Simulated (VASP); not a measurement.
# TiN (Fm-3m) in VASP: further runs

The runs below take TiN through single point, relaxation of cell and atoms, with LDA.

Everything below comes from runs of VASP 6.6.1. Logs are shortened: lines on timing, memory, paths and dates and some standing lists are left out, and cuts for length are marked.

## (1) The cell of the first run

The structure is cubic, space group Fm-3m (No. 225). Conventional cell: a = 4.172 Å, b = 4.172 Å, c = 4.172 Å, α = 90.00°, β = 90.00°, γ = 90.00°. Ti (site symmetry m-3m) has 6 N at 2.09 Å within 2.8 Å. Within 2.8 Å of N (site symmetry m-3m) lie 6 Ti at 2.09 Å.

## (2) Single point, LDA

Input file INCAR:

```
SYSTEM = TiN
PREC     = Accurate       ! precision mode
ENCUT    = 600            ! plane-wave cutoff, eV
EDIFF    = 1E-6           ! SCF threshold, eV
ISMEAR   = 0              ! smearing method
SIGMA    = 0.1            ! smearing width, eV
LREAL    = .False.        ! projectors in reciprocal space
LASPH    = .True.         ! aspherical terms in the spheres
NELM     = 120            ! most SCF steps
ALGO     = Normal         ! electronic algorithm
ISIF     = 2              ! what is computed and relaxed
LWAVE    = .False.        ! write WAVECAR
LCHARG   = .False.        ! write CHGCAR
GGA      = CA             ! functional
NBANDS   = 16             ! bands
GGA_COMPAT= .False.
```

Input file KPOINTS:

```
Automatic mesh
0
Gamma
  18 18 18
  0 0 0
```

Input file POSCAR:

```
TiN
1.0
    0.0000000000      2.0858878538      2.0858878538
    2.0858878538      0.0000000000      2.0858878538
    2.0858878538      2.0858878538      0.0000000000
Ti N
1 1
Direct
    0.0000000000      0.0000000000      0.0000000000
    0.5000000000      0.5000000000      0.5000000000
```

Potentials or basis: VASP PAW LDA potentials, release 64 (Ti_sv, N).

Run with:

```sh
cat potpaw_LDA.64/Ti_sv/POTCAR potpaw_LDA.64/N/POTCAR > POTCAR
mpirun -np 1 vasp_std > vasp.out
```

OUTCAR:

```text
SYSTEM = TiN
   PREC = Accurate
   ENCUT = 600
   EDIFF = 1E-6
   ISMEAR = 0
   LREAL = .False.
   LASPH = .True.
   NELM = 120
   ISIF = 2
   GGA = CA

 ion  position               nearest neighbor table
   1  0.000  0.000  0.000-   2 2.09   2 2.09   2 2.09   2 2.09   2 2.09   2 2.09
   2  0.500  0.500  0.500-   1 2.09   1 2.09   1 2.09   1 2.09   1 2.09   1 2.09

  LATTYP: Found a face centered cubic cell.
 ALAT       =     4.1717757076

  Lattice vectors:

 A1 = (   0.0000000000,   2.0858878538,   2.0858878538)
 A2 = (   2.0858878538,   0.0000000000,   2.0858878538)
 A3 = (   2.0858878538,   2.0858878538,   0.0000000000)

Analysis of symmetry for initial positions (statically):
=====================================================================
 Subroutine PRICEL returns:
 Original cell was already a primitive cell.

 Routine SETGRP: Setting up the symmetry group for a
 face centered cubic supercell.

 Subroutine GETGRP returns: Found 48 space group operations
 (whereof 48 operations were pure point group operations)
 out of a pool of 48 trial point group operations.

The static configuration has the point symmetry O_h .

Analysis of symmetry for dynamics (positions and initial velocities):
=====================================================================
 Subroutine PRICEL returns:
 Original cell was already a primitive cell.

 Routine SETGRP: Setting up the symmetry group for a
 face centered cubic supercell.

 Subroutine GETGRP returns: Found 48 space group operations
 (whereof 48 operations were pure point group operations)
 out of a pool of 48 trial point group operations.

The dynamic configuration has the point symmetry O_h .

 Subroutine INISYM returns: Found 48 space group operations
 (whereof 48 operations are pure point group operations),
 and found     1 'primitive' translations

----------------------------------------------------------------------------------------

                                     Primitive cell

  volume of cell :      18.1511

  direct lattice vectors                    reciprocal lattice vectors
     0.000000000  2.085887854  2.085887854    -0.239706080  0.239706080  0.239706080
     2.085887854  0.000000000  2.085887854     0.239706080 -0.239706080  0.239706080
     2.085887854  2.085887854  0.000000000     0.239706080  0.239706080 -0.239706080

  length of vectors
     2.949890892  2.949890892  2.949890892     0.415183109  0.415183109  0.415183109

  position of ions in fractional coordinates (direct lattice)
     0.000000000  0.000000000  0.000000000
     0.500000000  0.500000000  0.500000000

  ion indices of the primitive-cell ions
   primitive index   ion index
                 1           1
                 2           2

----------------------------------------------------------------------------------------

 KPOINTS: Automatic mesh

Automatic generation of k-mesh.
 Grid dimensions read from file:
 generate k-points for:   18   18   18

 Generating k-lattice:

  Cartesian coordinates                     Fractional coordinates (reciprocal lattice)
    -0.013317004  0.013317004  0.013317004     0.055555556  0.000000000  0.000000000
     0.013317004 -0.013317004  0.013317004     0.000000000  0.055555556  0.000000000
     0.013317004  0.013317004 -0.013317004     0.000000000  0.000000000  0.055555556

  Length of vectors
     0.023065728  0.023065728  0.023065728

  Shift w.r.t. Gamma in fractional coordinates (k-lattice)
     0.000000000  0.000000000  0.000000000

 Subroutine IBZKPT returns following result:
 ===========================================

 Found    195 irreducible k-points:

 Following reciprocal coordinates:
            Coordinates               Weight
  0.000000  0.000000  0.000000      1.000000
  0.055556  0.000000  0.000000      8.000000
  0.111111  0.000000  0.000000      8.000000
  0.166667  0.000000  0.000000      8.000000
  0.222222  0.000000  0.000000      8.000000
  0.277778  0.000000  0.000000      8.000000
[... 16 lines left out ...]
 -0.277778  0.055556  0.000000     24.000000
 -0.222222  0.055556  0.000000     24.000000
 [... further k-points ...]
   k-points           NKPTS =    195   k-points in BZ     NKDIM =    195   number of bands    NBANDS=     16
   number of dos      NEDOS =    301   number of ions     NIONS =      2
   total plane-waves  NPLWV =  13824
   dimension x,y,z NGX =    24 NGY =   24 NGZ =   24
   dimension x,y,z NGXF=    48 NGYF=   48 NGZF=   48
   ions per type =               1   1
   NGX,Y,Z   is equivalent  to a cutoff of  13.53, 13.53, 13.53 a.u.
   NGXF,Y,Z  is equivalent  to a cutoff of  27.05, 27.05, 27.05 a.u.
 SYSTEM =  TiN
   PREC   = accura    normal or accurate (medium, high low for compatibility)
   ISTART =      0    job   : 0-new  1-cont  2-samecut
   ICHARG =      2    charge: 1-file 2-atom 10-const
   ISPIN  =      1    spin polarized calculation?
   LNONCOLLINEAR =      F non collinear calculations
   LSORBIT =      F    spin-orbit coupling
   LASPH  =      T    aspherical Exc in radial PAW
   ENCUT  =  600.0 eV  44.10 Ry    6.64 a.u.   5.89  5.89  5.89*2*pi/ulx,y,z
   NELM   =    120;   NELMIN=  2; NELMDL= -5     # of ELM steps
   EDIFF  = 0.1E-05   stopping-criterion for ELM
   LREAL  =      F    real-space projection
   EDIFFG = 0.1E-04   stopping-criterion for IOM
   NSW    =      0    number of steps for IOM
   IBRION =     -1    ionic relax: 0-MD 1-quasi-New 2-CG
   NFREE  =      0    steps in history (QN), initial steepest desc. (CG)
   ISIF   =      2    stress and relaxation
   ISYM   =      2    0-nonsym 1-usesym 2-fastsym
   POTIM  = 0.5000    time-step for ionic-motion
   TEBEG  =    0.0;   TEEND  =   0.0 temperature during run
   PSTRESS=    0.0 pullay stress
   NELECT =      17.0000    total number of electrons
   NUPDOWN=      -1.0000    fix difference up-down
   EMIN   =  10.00;   EMAX   =-10.00  energy-range for DOS
   EFERMI =   0.00;   METHOD = LEGACY
   ISMEAR =     0;   SIGMA  =   0.10  broadening in eV -4-tet -1-fermi 0-gaus
   EFERMI_NEDOS =   21; number of points for ismear=-14 and -15
   IALGO  =     38    algorithm
   IMIX   =      4    mixing-type and parameters
     AMIX     =   0.40;   BMIX     =  1.00
     AMIX_MAG =   1.60;   BMIX_MAG =  1.00
  volume/ion in A,a.u.               =       9.08        61.24
  Fermi-wavevector in a.u.,A,eV,Ry     =   1.601733  3.026837 34.906418  2.565549
  Thomas-Fermi vector in A             =   2.698665
   LORBIT       =      0    0 simple, 1 ext, 2 COOP (PROOUT), +10 PAW based schemes
   GGA     = CA    functional components
   LHFCALC =     F    Hartree Fock is set to
   AEXX    =    0.0000 exact exchange contribution
   IVDW    =     0    specifies the selected vdW correction
   LEPSILON=     F    determine dielectric tensor
   LRPA    =     F    only Hartree local field effects (RPA)
 non-spin polarized calculation
 Gauss-broadening in eV      SIGMA  =   0.10
  energy-cutoff  :      600.00
  volume of cell :       18.15
 maximum number of plane-waves:       620
   NGX = 11   NGY = 11   NGZ = 11

 number of electron      16.9999996 magnetization

 Free energy of the ion-electron system (eV)
  ---------------------------------------------------
  ext. energy  EPLUGINS =         0.00000000
  ---------------------------------------------------
  free energy    TOTEN  =       -21.67364307 eV

  energy without entropy =      -21.66979330  energy(sigma->0) =      -21.67171819

 E-fermi :  11.8595     XC(G=0): -13.6469

 val. band max:       11.8242336750   @ k =   0.5000   0.2222   0.0000
 cond. band min:      11.8667001138   @ k =   0.1111   0.0556   0.0000
 fundamental gap:      0.0424664388
 Fermi energy:        11.8594969936

 k-point     1 :       0.0000    0.0000    0.0000
  band No.  band energies     occupation
      1     -45.2075      2.00000
      2     -21.5230      2.00000
      3     -21.5230      2.00000
      4     -21.5230      2.00000
      5      -5.2663      2.00000
      6       9.8057      2.00000
[... 8 lines left out ...]
     15      25.1971      0.00000
     16      32.3462      0.00000

 k-point     2 :       0.0556    0.0000    0.0000
  band No.  band energies     occupation
      1     -45.2036      2.00000
      2     -21.5487      2.00000
      3     -21.5251      2.00000
      4     -21.5251      2.00000
      5      -5.1992      2.00000
      6       9.4173      2.00000
[... 8 lines left out ...]
     15      25.2678      0.00000
     16      32.2393      0.00000

 k-point     3 :       0.1111    0.0000    0.0000
  band No.  band energies     occupation
      1     -45.1926      2.00000
      2     -21.6221      2.00000
      3     -21.5309      2.00000
      4     -21.5309      2.00000
      5      -5.0032      2.00000
      6       8.6033      2.00000
[... 8 lines left out ...]
     15      25.4050      0.00000
     16      31.9544      0.00000

 k-point     4 :       0.1667    0.0000    0.0000
  band No.  band energies     occupation
      1     -45.1756      2.00000
      2     -21.7330      2.00000
      3     -21.5399      2.00000
      4     -21.5399      2.00000
      5      -4.6937      2.00000
      6       7.6462      2.00000
[... 8 lines left out ...]
     15      25.4374      0.00000
     16      31.3640      0.00000
[... 324 lines left out ...]
 k-point    22 :      -0.3333    0.0556    0.0000
  band No.  band energies     occupation
      1     -45.1029      2.00000
      2     -22.1654      2.00000
      3     -21.6031      2.00000
      4     -21.5694      2.00000
      5      -3.2158      2.00000
      6       4.6021      2.00000
[... 8 lines left out ...]
     15      25.4254      0.00000
     16      27.8137      0.00000

 k-point    23 :      -0.2778    0.0556    0.0000
  band No.  band energies     occupation
      1     -45.1227      2.00000
      2     -22.0476      2.00000
      3     -21.5941      2.00000
      4     -21.5567      2.00000
      5      -3.6625      2.00000
      6       5.3720      2.00000
[... 8 lines left out ...]
     15      25.1998      0.00000
     16      28.6269      0.00000

 k-point    24 :      -0.2222    0.0556    0.0000
  band No.  band energies     occupation
      1     -45.1447      2.00000
      2     -21.9144      2.00000
      3     -21.5819      2.00000
      4     -21.5444      2.00000
      5      -4.1142      2.00000
      6       6.2449      2.00000
[... 8 lines left out ...]
     15      25.2545      0.00000
     16      29.5013      0.00000

 [... further k-points ...]

------------------------ aborting loop because EDIFF is reached ----------------------------------------

  FORCE on cell =-STRESS in cart. coord.  units (eV):
  Direction    XX          YY          ZZ          XY          YZ          ZX
  --------------------------------------------------------------------------------------
  -------------------------------------------------------------------------------------
  Total        0.1087580      0.1087580      0.1087580      0.0000000      0.0000000      0.0000000
  in kB        9.5999513      9.5999513      9.5999513      0.0000000      0.0000000      0.0000000
  external PRESSURE =       9.5999513 kB  Pullay stress =       0.0000000 kB

 VOLUME and BASIS-vectors are now :
 -----------------------------------------------------------------------------
  energy-cutoff  :      600.00
  volume of cell :       18.15
      direct lattice vectors                 reciprocal lattice vectors
     0.000000000  2.085887854  2.085887854    -0.239706080  0.239706080  0.239706080
     2.085887854  0.000000000  2.085887854     0.239706080 -0.239706080  0.239706080
     2.085887854  2.085887854  0.000000000     0.239706080  0.239706080 -0.239706080

 POSITION                                       TOTAL-FORCE (eV/Angst)
 -----------------------------------------------------------------------------------
      0.00000      0.00000      0.00000         0.000000     -0.000000     -0.000000
      2.08589      2.08589      2.08589        -0.000000      0.000000      0.000000
 -----------------------------------------------------------------------------------
    total drift:                                0.000000     -0.000000     -0.000000

  FREE ENERGIE OF THE ION-ELECTRON SYSTEM (eV)
  ---------------------------------------------------
  free  energy   TOTEN  =       -21.6736430749 eV

  energy  without entropy=      -21.6697933003  energy(sigma->0) =      -21.67171819
```

Run time: 41 s. Hardware: 1 thread of Intel Xeon 8481C, shared host; peak memory 0.18 GiB.

Results:

```
Free energy            : -21.6736 eV
Pressure               : 1.0 GPa
Band gap on the k mesh : zero (an odd number of electrons rules out a gap without spin polarisation)
```

Levels at points of the mesh, in eV from the Fermi level:
```tsv
k point	band 5	band 6	band 7	band 8	band 9	band 10	band 11	band 12	band 13	band 14
(0.00, 0.00, 0.00)	-17.13	-2.05	-2.05	-2.05	-0.68	-0.68	-0.68	0.61	0.61	6.15
(0.50, 0.00, 0.00)	-14.37	-8.36	-5.73	-5.73	1.83	1.83	2.57	6.16	6.16	6.37
(0.50, 0.50, 0.00)	-15.69	-5.87	-3.32	-3.24	-3.24	1.77	2.60	2.60	4.07	11.29
```

Caveat: an odd number of electrons without spin polarisation forces a metal; a magnetic or distorted state may lie lower.

## (3) Relaxation of cell and atoms, LDA

Input file INCAR:

```
  PREC = Accurate
  ENCUT = 600
  EDIFF = 1E-7
  ISMEAR = 0
  SIGMA = 0.1
  LREAL = F
  LASPH = T
  NELM = 120
  ALGO = Normal
  ISIF = 3
  LWAVE = F
  LCHARG = F
  IBRION = 2
  NSW = 100
  EDIFFG = -0.002
  GGA_COMPAT = F
  NELMIN = 4
```

Input file KPOINTS:

```
Automatic mesh
0
Gamma
  18 18 18
```

Input file POSCAR:

```
TiN
1.0
    0.0000000000      2.0864398399      2.0864398399
    2.0864398399      0.0000000000      2.0864398399
    2.0864398399      2.0864398399      0.0000000000
Ti N
1 1
Direct
    0.0000000000      0.0000000000      0.0000000000
    0.5000000000      0.5000000000      0.5000000000
```

Potentials or basis: VASP PAW LDA potentials, release 64 (Ti_sv, N).

Run with:

```sh
cat potpaw_LDA.64/Ti_sv/POTCAR potpaw_LDA.64/N/POTCAR > POTCAR
mpirun -np 1 vasp_std > vasp.out
```

Run time: 73 s. Hardware: 1 thread of Intel Xeon 8481C, shared host; peak memory 0.18 GiB.

Results (log left out):

| Item | Value |
| --- | --- |
| Free energy | -21.6738 eV |
| Relaxed volume | 9.10 Å³/atom |
| Relaxed cell | a = 2.953 Å, b = 2.953 Å, c = 2.953 Å, α = 60.00°, β = 60.00°, γ = 60.00° |
| Space group after relaxing (to 0.1 Å) | Fm-3m (No. 225) |
| Energy gained by relaxing | 0.0 meV/atom |
| Ionic steps | 3 |
| Pressure after relaxing | 0.0 GPa |
| Band gap on the k mesh | zero (an odd number of electrons rules out a gap without spin polarisation) |

Final structure:
```cif
data_structure
_symmetry_space_group_name_H-M 'P 1'
_symmetry_Int_Tables_number 1
_cell_length_a 2.9528
_cell_length_b 2.9528
_cell_length_c 2.9528
_cell_angle_alpha 60.000
_cell_angle_beta 60.000
_cell_angle_gamma 60.000
_cell_volume 18.21
loop_
_atom_site_label
_atom_site_type_symbol
_atom_site_fract_x
_atom_site_fract_y
_atom_site_fract_z
_atom_site_occupancy
Ti1 Ti 0.00000 0.00000 0.00000 1
N1 N 0.50000 0.50000 0.50000 1
```

Levels at points of the mesh, in eV from the Fermi level:
| k point | band 5 | band 6 | band 7 | band 8 | band 9 | band 10 | band 11 | band 12 |
| --- | --- | --- | --- | --- | --- | --- | --- | --- |
| (0.00, 0.00, 0.00) | -17.11 | -2.05 | -2.05 | -2.05 | -0.68 | -0.68 | -0.68 | 0.61 |
| (0.50, 0.00, 0.00) | -14.37 | -8.34 | -5.72 | -5.72 | 1.82 | 1.82 | 2.56 | 6.14 |
| (0.50, 0.50, 0.00) | -15.67 | -5.86 | -3.30 | -3.24 | -3.24 | 1.76 | 2.59 | 2.59 |

Caveat: an odd number of electrons without spin polarisation forces a metal; a magnetic or distorted state may lie lower.

The gap in the log of VASP goes by the Fermi energy; the results here count the filled bands.